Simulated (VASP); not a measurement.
# TePtS in VASP: single point with HSE06

Aim: the single point of TePtS with HSE06.

All numbers are computed with VASP 6.6.1; they aren't measurements. Logs are shortened: lines on timing, memory, paths and dates and some standing lists are left out, and cuts for length are marked.

### Step 1. The cell of the first run

The cell holds a slab with vacuum, 3 atoms: a = 3.773 Å, b = 3.773 Å, c = 30.106 Å, α = 90.00°, β = 90.00°, γ = 120.00°.

### Step 2. Single point, HSE06

File POSCAR:

```
TePtS
1.0
    3.7733890957      0.0000000000      0.0000000000
   -1.8866945479      3.2678508152      0.0000000000
    0.0000000000      0.0000000000     30.1057745008
Pt S Te
1 1 1
Direct
    0.0000000000      0.0000000000      0.3015163018
    0.3333333333      0.6666666667      0.3415035443
    0.6666666667      0.3333333333      0.2538180678
```

File INCAR.step1:

```
PREC = Accurate ; ENCUT = 520
EDIFF = 1E-5 ; ISMEAR = 0
SIGMA = 0.01 ; LREAL = False
LASPH = True ; NELM = 80
ALGO = Normal ; ISIF = 2
LWAVE = True ; LCHARG = False
LDIPOL = True ; IDIPOL = 3
DIPOL = 0.5 0.5 0.299 ; GGA = PE
NBANDS = 18
```

File INCAR.step2:

```
PREC = Accurate ; ENCUT = 520
EDIFF = 1E-6 ; ISMEAR = 0
SIGMA = 0.01 ; LREAL = False
LASPH = True ; NELM = 80
ALGO = Normal ; ISIF = 2
LWAVE = False ; LCHARG = False
LDIPOL = True ; IDIPOL = 3
DIPOL = 0.5 0.5 0.299 ; GGA = PE
LHFCALC = True ; HFSCREEN = 0.2079
PRECFOCK = Normal ; ISTART = 1
NBANDS = 18
```

File KPOINTS:

```
regular mesh
0
Gamma
  6 6 1
```

Potentials or basis: VASP PAW PBE potentials, release 64 (Pt, S, Te).

Started as:

```
$ cat potpaw_PBE.64/Pt/POTCAR potpaw_PBE.64/S/POTCAR potpaw_PBE.64/Te/POTCAR > POTCAR
$ cp INCAR.step1 INCAR
$ mpirun -np 1 vasp_std > vasp.out
$ cp INCAR.step2 INCAR
$ mpirun -np 1 vasp_std > vasp.out
```

OUTCAR:

```text
PREC = Accurate
   ENCUT = 520
   EDIFF = 1E-6
   ISMEAR = 0
   LREAL = False
   LASPH = True
   NELM = 80
   ISIF = 2
   GGA = PE
   LHFCALC = True
   HFSCREEN = 0.2079
   PRECFOCK = Normal
   ISTART = 1

 ion  position               nearest neighbor table
   1  0.000  0.000  0.302-   2 2.49   2 2.49   2 2.49   3 2.61   3 2.61   3 2.61
   2  0.333  0.667  0.342-   1 2.49   1 2.49   1 2.49
   3  0.667  0.333  0.254-   1 2.61   1 2.61   1 2.61

  LATTYP: Found a hexagonal cell.
 ALAT       =     3.7733890957
 C/A-ratio  =     7.9784442413

  Lattice vectors:

 A1 = (   3.7733890957,   0.0000000000,   0.0000000000)
 A2 = (  -1.8866945479,   3.2678508152,   0.0000000000)
 A3 = (   0.0000000000,   0.0000000000,  30.1057745008)

Analysis of symmetry for initial positions (statically):
=====================================================================
 Subroutine PRICEL returns:
 Original cell was already a primitive cell.

 Routine SETGRP: Setting up the symmetry group for a
 hexagonal supercell.

 Subroutine GETGRP returns: Found  6 space group operations
 (whereof  6 operations were pure point group operations)
 out of a pool of 24 trial point group operations.

The static configuration has the point symmetry C_3v.

Analysis of symmetry for dynamics (positions and initial velocities):
=====================================================================
 Subroutine PRICEL returns:
 Original cell was already a primitive cell.

 Routine SETGRP: Setting up the symmetry group for a
 hexagonal supercell.

 Subroutine GETGRP returns: Found  6 space group operations
 (whereof  6 operations were pure point group operations)
 out of a pool of 24 trial point group operations.

The dynamic configuration has the point symmetry C_3v.

 Subroutine INISYM returns: Found  6 space group operations
 (whereof  6 operations are pure point group operations),
 and found     1 'primitive' translations

----------------------------------------------------------------------------------------

                                     Primitive cell

  volume of cell :     371.2305

  direct lattice vectors                    reciprocal lattice vectors
     3.773389096  0.000000000  0.000000000     0.265013751  0.153005761  0.000000000
    -1.886694548  3.267850815  0.000000000     0.000000000  0.306011522  0.000000000
     0.000000000  0.000000000 30.105774501     0.000000000  0.000000000  0.033216219

  length of vectors
     3.773389096  3.773389096 30.105774501     0.306011522  0.306011522  0.033216219

  position of ions in fractional coordinates (direct lattice)
     0.000000000  0.000000000  0.301516302
     0.333333333  0.666666667  0.341503544
     0.666666667  0.333333333  0.253818068

  ion indices of the primitive-cell ions
   primitive index   ion index
                 1           1
                 2           2
                 3           3

----------------------------------------------------------------------------------------

 KPOINTS: regular mesh

Automatic generation of k-mesh.
 Grid dimensions read from file:
 generate k-points for:    6    6    1

 Generating k-lattice:

  Cartesian coordinates                     Fractional coordinates (reciprocal lattice)
     0.044168959  0.025500960  0.000000000     0.166666667  0.000000000  0.000000000
     0.000000000  0.051001920  0.000000000     0.000000000  0.166666667  0.000000000
     0.000000000  0.000000000  0.033216219     0.000000000  0.000000000  1.000000000

  Length of vectors
     0.051001920  0.051001920  0.033216219

  Shift w.r.t. Gamma in fractional coordinates (k-lattice)
     0.000000000  0.000000000  0.000000000

 Subroutine IBZKPT returns following result:
 ===========================================

 Found      7 irreducible k-points:

 Following reciprocal coordinates:
            Coordinates               Weight
  0.000000  0.000000  0.000000      1.000000
  0.166667 -0.000000  0.000000      6.000000
  0.333333  0.000000  0.000000      6.000000
  0.500000  0.000000  0.000000      3.000000
  0.166667  0.166667  0.000000      6.000000
  0.333333  0.166667  0.000000     12.000000
  0.333333  0.333333  0.000000      2.000000
   k-points           NKPTS =      7   k-points in BZ     NKDIM =     36   number of bands    NBANDS=     18
   number of dos      NEDOS =    301   number of ions     NIONS =      3
   total plane-waves  NPLWV = 175616
   dimension x,y,z NGX =    28 NGY =   28 NGZ =  224
   dimension x,y,z NGXF=    56 NGYF=   56 NGZF=  448
   ions per type =               1   1   1
   NGX,Y,Z   is equivalent  to a cutoff of  12.34, 12.34, 12.37 a.u.
   NGXF,Y,Z  is equivalent  to a cutoff of  24.67, 24.67, 24.74 a.u.
 SYSTEM =  unknown system
   PREC   = accura    normal or accurate (medium, high low for compatibility)
   ISTART =      1    job   : 0-new  1-cont  2-samecut
   ICHARG =      0    charge: 1-file 2-atom 10-const
   ISPIN  =      1    spin polarized calculation?
   LNONCOLLINEAR =      F non collinear calculations
   LSORBIT =      F    spin-orbit coupling
   LASPH  =      T    aspherical Exc in radial PAW
   ENCUT  =  520.0 eV  38.22 Ry    6.18 a.u.   7.02  7.02 55.98*2*pi/ulx,y,z
   NELM   =     80;   NELMIN=  2; NELMDL=  0     # of ELM steps
   EDIFF  = 0.1E-05   stopping-criterion for ELM
   LREAL  =      F    real-space projection
   EDIFFG = 0.1E-04   stopping-criterion for IOM
   NSW    =      0    number of steps for IOM
   IBRION =     -1    ionic relax: 0-MD 1-quasi-New 2-CG
   NFREE  =      0    steps in history (QN), initial steepest desc. (CG)
   ISIF   =      2    stress and relaxation
   ISYM   =      3    0-nonsym 1-usesym 2-fastsym
   POTIM  = 0.5000    time-step for ionic-motion
   TEBEG  =    0.0;   TEEND  =   0.0 temperature during run
   PSTRESS=    0.0 pullay stress
   NELECT =      22.0000    total number of electrons
   NUPDOWN=      -1.0000    fix difference up-down
   EMIN   =  10.00;   EMAX   =-10.00  energy-range for DOS
   EFERMI =   0.00;   METHOD = LEGACY
   ISMEAR =     0;   SIGMA  =   0.01  broadening in eV -4-tet -1-fermi 0-gaus
   EFERMI_NEDOS =   21; number of points for ismear=-14 and -15
   IALGO  =     38    algorithm
   IMIX   =      1    mixing-type and parameters
     AMIX     =   0.40;   BMIX     =  1.00
     AMIX_MAG =   1.60;   BMIX_MAG =  1.00
  volume/ion in A,a.u.               =     123.74       835.06
  Fermi-wavevector in a.u.,A,eV,Ry     =   0.638265  1.206146  5.542775  0.407383
  Thomas-Fermi vector in A             =   1.703548
   LORBIT       =      0    0 simple, 1 ext, 2 COOP (PROOUT), +10 PAW based schemes
   GGA     = PE    functional components
   LHFCALC =     T    Hartree Fock is set to
   PRECFOCK=normal    Normal, Fast or Accurate (Low or Medium for compatibility)
   ENCUT4O =  -1.0   cutoff for four orbital integrals eV
   NKREDX  =     1    reduce k-point grid by
   NKREDY  =     1    reduce k-point grid by
   NKREDZ  =     1    reduce k-point grid by
   AEXX    =    0.2500 exact exchange contribution
   HFSCREEN=    0.2079 screening length (either q_TF or 0.3 A-1)
   HFSCREENC=   0.2079 screening length for correlation (either q_TF or 0.3 A-1)
   ENCUTFOCK=  -1.0 apply spherical cutoff to Coloumb kernel
   IVDW    =     0    specifies the selected vdW correction
   LEPSILON=     F    determine dielectric tensor
   LRPA    =     F    only Hartree local field effects (RPA)
 non-spin polarized calculation
 Gauss-broadening in eV      SIGMA  =   0.01
  energy-cutoff  :      520.00
  volume of cell :      371.23
 maximum number of plane-waves:     10031
 NGX is ok and might be reduce to    28
  NGX = 24; NGY = 24; NGZ =180

 number of electron      21.9999997 magnetization

 dipolmoment           0.000000      0.000000      0.102269 electrons x Angstroem

 Free energy of the ion-electron system (eV)
  ---------------------------------------------------
  ext. energy  EPLUGINS =         0.00000000
  ---------------------------------------------------
  free energy    TOTEN  =       -17.20015587 eV

  energy without entropy =      -17.20015587  energy(sigma->0) =      -17.20015587

 E-fermi :  -3.7231     XC(G=0):  -1.9527

 val. band max:       -3.8240164664   @ k =   0.0000   0.0000   0.0000
 cond. band min:      -2.3402681115   @ k =   0.3333   0.3333   0.0000
 fundamental gap:      1.4837483550
 Fermi energy:        -3.7231485490

 k-point     1 :       0.0000    0.0000    0.0000
  band No.  band energies     occupation
      1     -18.6024      2.00000
      2     -16.2976      2.00000
      3      -9.7087      2.00000
      4      -9.6410      2.00000
      5      -9.6410      2.00000
      6      -7.6732      2.00000
      7      -7.6732      2.00000
      8      -5.9338      2.00000
      9      -4.3598      2.00000
     10      -3.8240      2.00000
     11      -3.8240      2.00000
     12      -0.2191      0.00000
     13      -0.2191      0.00000
     14       0.6872      0.00000
     15       1.4333      0.00000
     16       1.9555      0.00000
     17       2.4390      0.00000
     18       2.6319      0.00000

 k-point     2 :       0.1667   -0.0000    0.0000
  band No.  band energies     occupation
      1     -18.2830      2.00000
      2     -16.2827      2.00000
      3      -9.7814      2.00000
      4      -9.4399      2.00000
      5      -9.3225      2.00000
      6      -7.9852      2.00000
      7      -7.8323      2.00000
      8      -6.3810      2.00000
      9      -4.6157      2.00000
     10      -4.0562      2.00000
     11      -3.9154      2.00000
     12      -1.7583      0.00000
     13      -0.5898      0.00000
     14       1.1855      0.00000
     15       1.8953      0.00000
     16       2.5550      0.00000
     17       2.8284      0.00000
     18       3.1157      0.00000

 k-point     3 :       0.3333    0.0000    0.0000
  band No.  band energies     occupation
      1     -17.5708      2.00000
      2     -16.1671      2.00000
      3      -9.9843      2.00000
      4      -9.1386      2.00000
      5      -9.0999      2.00000
      6      -8.4106      2.00000
      7      -7.7721      2.00000
      8      -6.8380      2.00000
      9      -5.7644      2.00000
     10      -5.0349      2.00000
     11      -4.6282      2.00000
     12      -1.7229      0.00000
     13      -0.6991      0.00000
     14       1.4728      0.00000
     15       2.3779      0.00000
     16       3.0475      0.00000
     17       3.3812      0.00000
     18       3.8261      0.00000

 k-point     4 :       0.5000    0.0000    0.0000
  band No.  band energies     occupation
      1     -17.2237      2.00000
      2     -15.9462      2.00000
      3     -10.8028      2.00000
      4      -9.1159      2.00000
      5      -8.7101      2.00000
      6      -7.9588      2.00000
      7      -7.2534      2.00000
      8      -7.0356      2.00000
      9      -6.5370      2.00000
     10      -5.9247      2.00000
     11      -5.3929      2.00000
     12      -1.0028      0.00000
     13      -0.6228      0.00000
     14       0.9927      0.00000
     15       2.6231      0.00000
     16       3.8832      0.00000
     17       4.2658      0.00000
     18       4.8484      0.00000

 k-point     5 :       0.1667    0.1667    0.0000
  band No.  band energies     occupation
      1     -17.7583      2.00000
      2     -16.2172      2.00000
      3      -9.6674      2.00000
      4      -9.3157      2.00000
      5      -9.0124      2.00000
      6      -8.4029      2.00000
      7      -8.0243      2.00000
      8      -6.9260      2.00000
      9      -5.2262      2.00000
     10      -5.0274      2.00000
     11      -3.9914      2.00000
     12      -1.8076      0.00000
     13      -1.4808      0.00000
     14       1.9604      0.00000
     15       2.6785      0.00000
     16       3.0208      0.00000
     17       3.4206      0.00000
     18       3.6229      0.00000

 k-point     6 :       0.3333    0.1667    0.0000
  band No.  band energies     occupation
      1     -17.2392      2.00000
      2     -15.9522      2.00000
      3     -10.2957      2.00000
      4      -9.3323      2.00000
      5      -8.7293      2.00000
      6      -8.2938      2.00000
      7      -7.6727      2.00000
      8      -7.1332      2.00000
      9      -6.4333      2.00000
     10      -5.7748      2.00000
     11      -4.8182      2.00000
     12      -1.8952      0.00000
     13      -0.9730      0.00000
     14       1.9264      0.00000
     15       3.3834      0.00000
     16       4.1074      0.00000
     17       4.3950      0.00000
     18       4.6107      0.00000

 k-point     7 :       0.3333    0.3333    0.0000
  band No.  band energies     occupation
      1     -17.1168      2.00000
      2     -15.7539      2.00000
      3      -9.8446      2.00000
      4      -9.7685      2.00000
      5      -9.2128      2.00000
      6      -7.9409      2.00000
      7      -7.7561      2.00000
      8      -7.6046      2.00000
      9      -6.2452      2.00000
     10      -5.6674      2.00000
     11      -5.2951      2.00000
     12      -2.3403      0.00000
     13      -1.0159      0.00000
     14       2.2649      0.00000
     15       3.9400      0.00000
     16       4.8226      0.00000
     17       5.1710      0.00000
     18       5.9003      0.00000

------------------------ aborting loop because EDIFF is reached ----------------------------------------

 vacuum level on the upper side and lower side of the slab       (xc-potential included)         0.680        -0.829

  FORCE on cell =-STRESS in cart. coord.  units (eV):
  Direction    XX          YY          ZZ          XY          YZ          ZX
  --------------------------------------------------------------------------------------
  -------------------------------------------------------------------------------------
  Total       -1.0598233     -1.0598233     -0.8849818      0.0000000      0.0000000      0.0000000
  in kB       -4.5740449     -4.5740449     -3.8194542      0.0000000      0.0000000      0.0000000
  external PRESSURE =      -4.3225147 kB  Pullay stress =       0.0000000 kB

 VOLUME and BASIS-vectors are now :
 -----------------------------------------------------------------------------
  energy-cutoff  :      520.00
  volume of cell :      371.23
      direct lattice vectors                 reciprocal lattice vectors
     3.773389096  0.000000000  0.000000000     0.265013751  0.153005761  0.000000000
    -1.886694548  3.267850815  0.000000000     0.000000000  0.306011522  0.000000000
     0.000000000  0.000000000 30.105774501     0.000000000  0.000000000  0.033216219

 POSITION                                       TOTAL-FORCE (eV/Angst)
 -----------------------------------------------------------------------------------
      0.00000      0.00000      9.07738        -0.000000      0.000000      0.047699
     -0.00000      2.17857     10.28123        -0.000000      0.000000     -0.357399
      1.88669      1.08928      7.64139         0.000000     -0.000000      0.309699
 -----------------------------------------------------------------------------------
    total drift:                               -0.000000      0.000000     -0.000067

  FREE ENERGIE OF THE ION-ELECTRON SYSTEM (eV)
  ---------------------------------------------------
  free  energy   TOTEN  =       -17.2001558718 eV

  energy  without entropy=      -17.2001558718  energy(sigma->0) =      -17.20015587

 vacuum level on the upper side and lower side of the slab         2.880         1.341
```

It took 52 min on 1 thread of Intel Xeon 8259CL, shared host; peak memory 0.66 GiB.

What came out:

```
Free energy            : -17.2002 eV
Largest force          : 0.357 eV/Å
Band gap on the k mesh : 1.48 eV (least direct gap 2.16 eV)
```

Forces on the atoms (eV/Å):
```
Pt   0.000  0.000  0.048
S    0.000  0.000 -0.357
Te   0.000  0.000  0.310
```

Caveat: the PAW data sets were made with another functional, which shifts forces and pressure a little; spin-orbit coupling is left out, which moves the levels of the heavy elements.
